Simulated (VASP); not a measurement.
# GaP (F-43m) in VASP: a series of runs

GaP is run at these levels: r2SCAN; tasks: elastic constants.

Program: VASP 6.6.1. These are calculated values, not measurements. Logs are shortened: lines on timing, memory, paths and dates and some standing lists are left out, and cuts for length are marked.

## Step 1: The cell of the first run

The structure is cubic, space group F-43m (No. 216). Conventional cell: a = 5.451 Å, b = 5.451 Å, c = 5.451 Å, α = 90.00°, β = 90.00°, γ = 90.00°. Ga (site symmetry -43m) has 4 P at 2.36 Å within 3.1 Å. P (site symmetry -43m) has 4 Ga at 2.36 Å within 3.1 Å.

## Step 2: Elastic constants, r2SCAN

Input file INCAR:

```
ALGO = Normal
EDIFF = 1E-8
ENCUT = 600
IBRION = 6
ISIF = 3
ISMEAR = 0
LASPH = True
LCHARG = True
LMIXTAU = True
LREAL = False
LWAVE = False
METAGGA = R2SCAN
NBANDS = 16
NELM = 100
NFREE = 2
NSW = 1
POTIM = 0.015
PREC = Accurate
SIGMA = 0.01
```

Input file KPOINTS:

```
k-points
0
Gamma
  8 8 8
```

Input file POSCAR:

```
GaP
1.0
    0.0000000000      2.7252500000      2.7252500000
    2.7252500000      0.0000000000      2.7252500000
    2.7252500000      2.7252500000      0.0000000000
Ga P
1 1
Direct
    0.0000000000      0.0000000000      0.0000000000
    0.7500000000      0.7500000000      0.7500000000
```

Potentials or basis: VASP PAW PBE potentials, release 64 (Ga_d, P).

Run with:

```console
> cat potpaw_PBE.64/Ga_d/POTCAR potpaw_PBE.64/P/POTCAR > POTCAR
> mpirun -np 1 vasp_std > vasp.out
```

OUTCAR:

```text
EDIFF = 1E-8
   ENCUT = 600
   IBRION = 6
   ISIF = 3
   ISMEAR = 0
   LASPH = True
   LREAL = False
   METAGGA = R2SCAN
   NELM = 100
   NFREE = 2
   NSW = 1
   POTIM = 0.015
   PREC = Accurate

 ion  position               nearest neighbor table
   1  0.000  0.000  0.000-   2 2.36   2 2.36   2 2.36   2 2.36
   2  0.750  0.750  0.750-   1 2.36   1 2.36   1 2.36   1 2.36

  LATTYP: Found a face centered cubic cell.
 ALAT       =     5.4505000000

  Lattice vectors:

 A1 = (   0.0000000000,   2.7252500000,   2.7252500000)
 A2 = (   2.7252500000,   0.0000000000,   2.7252500000)
 A3 = (   2.7252500000,   2.7252500000,   0.0000000000)

Analysis of symmetry for initial positions (statically):
=====================================================================
 Subroutine PRICEL returns:
 Original cell was already a primitive cell.

 Routine SETGRP: Setting up the symmetry group for a
 face centered cubic supercell.

 Subroutine GETGRP returns: Found 24 space group operations
 (whereof 24 operations were pure point group operations)
 out of a pool of 48 trial point group operations.

The static configuration has the point symmetry T_d .

Analysis of symmetry for dynamics (positions and initial velocities):
=====================================================================
 Subroutine PRICEL returns:
 Original cell was already a primitive cell.

 Routine SETGRP: Setting up the symmetry group for a
 face centered cubic supercell.

 Subroutine GETGRP returns: Found 24 space group operations
 (whereof 24 operations were pure point group operations)
 out of a pool of 48 trial point group operations.

The dynamic configuration has the point symmetry T_d .

 Subroutine INISYM returns: Found 24 space group operations
 (whereof 24 operations are pure point group operations),
 and found     1 'primitive' translations

[... 339 lines left out ...]
 fundamental gap:      1.8536449894
 Fermi energy:         4.6494564362

 k-point     1 :       0.0000    0.0000    0.0000
  band No.  band energies     occupation
      1     -10.5308      2.00000
      2     -10.5289      2.00000
      3     -10.5265      2.00000
      4     -10.4155      2.00000
      5     -10.4154      2.00000
      6      -8.5592      2.00000
[... 433 lines left out ...]
      3     -10.4828      2.00000
      4     -10.4208      2.00000
      5     -10.4077      2.00000
      6      -5.9856      2.00000
[... 8 lines left out ...]
     15      17.1210      0.00000
     16      17.7246      0.00000

 [... further k-points ...]
[... 5 lines left out ...]
  --------------------------------------------------------------------------------------
  -------------------------------------------------------------------------------------
  Total       -0.0080783     -0.0055764     -0.0055764      0.0000000     -0.1106184      0.0000000
  in kB       -0.3197296     -0.2207056     -0.2207056      0.0000000     -4.3781346      0.0000000
  external PRESSURE =      -0.2537136 kB  Pullay stress =       0.0000000 kB
[... 17 lines left out ...]
  FREE ENERGIE OF THE ION-ELECTRON SYSTEM (eV)
  ---------------------------------------------------
  free  energy   TOTEN  =       -21.4630758900 eV

  energy  without entropy=      -21.4630758900  energy(sigma->0) =      -21.46307589

 INTERNAL STRAIN TENSORS FROM STRAINED CELLS
 ============================================

 INTERNAL STRAIN TENSOR FOR ION    1 for displacements in x,y,z  (eV/Angst):
          X           Y           Z          XY          YZ          ZX
  --------------------------------------------------------------------------------
  x     0.00000    -0.00000     0.00000     0.00000    -7.34269    -0.00000
  y    -0.00000    -0.00000     0.00000    -0.00000     0.00000    -7.34263
  z     0.00000    -0.00000    -0.00000    -7.34139     0.00000    -0.00000

 INTERNAL STRAIN TENSORS FROM DISPLACED ATOMS
 ============================================

 INTERNAL STRAIN TENSOR FOR ION    1 for displacements in x,y,z  (eV/Angst):
          X           Y           Z          XY          YZ          ZX
  --------------------------------------------------------------------------------
  x    -0.00000     0.00000     0.00000     0.00000    -7.31883     0.00000
  y     0.00000    -0.00000     0.00000     0.00000     0.00000    -7.31883
  z     0.00000     0.00000    -0.00000    -7.31883     0.00000     0.00000

 INTERNAL STRAIN TENSOR FOR ION    2 for displacements in x,y,z  (eV/Angst):
          X           Y           Z          XY          YZ          ZX
  --------------------------------------------------------------------------------
  x    -0.00000    -0.00000    -0.00000     0.00000     7.35439     0.00000
  y    -0.00000    -0.00000    -0.00000     0.00000     0.00000     7.35439
  z    -0.00000    -0.00000    -0.00000     7.35439     0.00000     0.00000

 Eigenvectors and eigenvalues of the dynamical matrix
 ----------------------------------------------------

   1 f  =   10.858391 THz    68.225282 2PiTHz  362.196934 cm-1    44.906676 meV
             X         Y         Z           dx          dy          dz
      0.000000  0.000000  0.000000     0.000000    0.562181    0.000000
      4.087875  4.087875  4.087875     0.000000   -0.827014    0.000000
[... 21 lines left out ...]
   6 f/i=    0.099051 THz     0.622356 2PiTHz    3.303989 cm-1     0.409642 meV
             X         Y         Z           dx          dy          dz
      0.000000  0.000000  0.000000     0.000000    0.000000    0.827014
      4.087875  4.087875  4.087875     0.000000    0.000000    0.562181

--------------------------------------------------------------------------------------------------------

 ELASTIC MODULI CONTR FROM IONIC RELAXATION (kBar)
 Direction    XX          YY          ZZ          XY          YZ          ZX
 --------------------------------------------------------------------------------
 XX          -0.0000     -0.0000     -0.0000      0.0000      0.0000      0.0000
 YY          -0.0000     -0.0000     -0.0000      0.0000      0.0000      0.0000
 ZZ          -0.0000     -0.0000     -0.0000      0.0000      0.0000      0.0000
 XY           0.0000      0.0000      0.0000   -204.3182      0.0000      0.0000
 YZ           0.0000      0.0000      0.0000      0.0000   -204.3182      0.0000
 ZX           0.0000      0.0000      0.0000      0.0000      0.0000   -204.3182
 --------------------------------------------------------------------------------

 TOTAL ELASTIC MODULI (kBar)
 Direction    XX          YY          ZZ          XY          YZ          ZX
 --------------------------------------------------------------------------------
 XX        1437.2140    614.7598    614.7598      0.0000      0.0000      0.0000
 YY         614.7598   1437.2140    614.7598      0.0000     -0.0000     -0.0000
 ZZ         614.7598    614.7598   1437.2140      0.0000     -0.0000      0.0000
 XY           0.0000      0.0000      0.0000    748.3020      0.0000      0.0000
 YZ           0.0000     -0.0000     -0.0000      0.0000    748.3020      0.0000
 ZX           0.0000     -0.0000      0.0000      0.0000      0.0000    748.3020
 --------------------------------------------------------------------------------
```

Wall time 57 min (1 thread of AMD EPYC 9R45 (Zen 5), shared host); peak memory 0.33 GiB.

Results:

| Quantity | Value |
| --- | --- |
| Elastic constants C11, C12, C44 | 144, 61, 75 GPa |
| Voigt bulk modulus | 89 GPa |
| Highest phonon frequency at Γ, LO-TO splitting left out | 362 cm⁻¹ |

Phonon frequencies in cm⁻¹ (negative: imaginary):
| q point | frequencies |
| --- | --- |
| (0.000, 0.000, 0.000) | -3 -3 -3 362 362 362 |

Elastic tensor in Voigt notation (GPa, in the Cartesian axes of the cell as first typed):
```
144  61  61   0   0   0
 61 144  61   0   0   0
 61  61 144   0   0   0
  0   0   0  75   0   0
  0   0   0   0  75   0
  0   0   0   0   0  75
```

Clamped-ion elastic tensor (GPa):
```
144  61  61   0   0   0
 61 144  61   0   0   0
 61  61 144   0   0   0
  0   0   0  95   0   0
  0   0   0   0  95   0
  0   0   0   0   0  95
```

Caveat: the PAW data sets were made with another functional, which shifts forces and pressure a little.

## Step 3: Elastic constants, r2SCAN

This run uses another cell than the first one, of 20.03 Å³/atom.

Input file INCAR:

```
PREC = Accurate
ENCUT = 600
EDIFF = 1E-8
ISMEAR = 0
SIGMA = 0.01
LREAL = F
LASPH = T
NELM = 80
ALGO = Normal
ISIF = 3
LWAVE = F
LCHARG = T
METAGGA = R2SCAN
LMIXTAU = T
NBANDS = 16
IBRION = 6
NFREE = 2
POTIM = 0.015
NSW = 1
```

Input file KPOINTS:

```
Automatic mesh
0
Gamma
  8 8 8
```

Input file POSCAR:

```
GaP
1.0
    0.0000000000      2.7155962572      2.7155962572
    2.7155962572      0.0000000000      2.7155962572
    2.7155962572      2.7155962572      0.0000000000
Ga P
1 1
Direct
    0.0000000000      0.0000000000      0.0000000000
    0.7500000000      0.7500000000      0.7500000000
```

Potentials or basis: VASP PAW PBE potentials, release 64 (Ga_d, P).

Run with:

```console
> cat potpaw_PBE.64/Ga_d/POTCAR potpaw_PBE.64/P/POTCAR > POTCAR
> mpirun -np 1 vasp_std > vasp.out
```

Run time: 1.6 h. Hardware: 1 thread of Oxide Virtual Turin-like, shared host; peak memory 0.31 GiB.

Results (log left out):

- Elastic constants C11, C12, C44: 148, 65, 76 GPa
- Voigt bulk modulus: 93 GPa
- Highest phonon frequency at Γ, LO-TO splitting left out: 367 cm⁻¹

Phonon frequencies in cm⁻¹ (negative: imaginary):
| q point | frequencies |
| --- | --- |
| (0.000, 0.000, 0.000) | -3 -3 -3 367 367 367 |

Elastic tensor in Voigt notation (GPa, in the Cartesian axes of the cell as first typed):
```
148  65  65   0   0   0
 65 148  65   0   0   0
 65  65 148   0   0   0
  0   0   0  76   0   0
  0   0   0   0  76   0
  0   0   0   0   0  76
```

Clamped-ion elastic tensor (GPa):
```
148  65  65   0   0   0
 65 148  65   0   0   0
 65  65 148   0   0   0
  0   0   0  99   0   0
  0   0   0   0  99   0
  0   0   0   0   0  99
```

Note on the elastic constants: the cell is under a pressure of 0.94 GPa, the mean of the first three numbers on the first "in kB" line of OUTCAR. That line isn't among those quoted here. With IBRION = 6, VASP's tables follow a convention in which the nine constants of the upper-left block (C11, C12, …, C33) lack the cell's pressure, while stability, moduli and sound speeds follow from the slopes of stress against strain, which include it. So 0.94 GPa was added to those nine, and the others, such as C44, are unchanged. That makes C11 148 GPa in place of 147, and the Voigt bulk modulus 93 GPa in place of 92.

Caveat: the PAW data sets were made with another functional, which shifts forces and pressure a little.
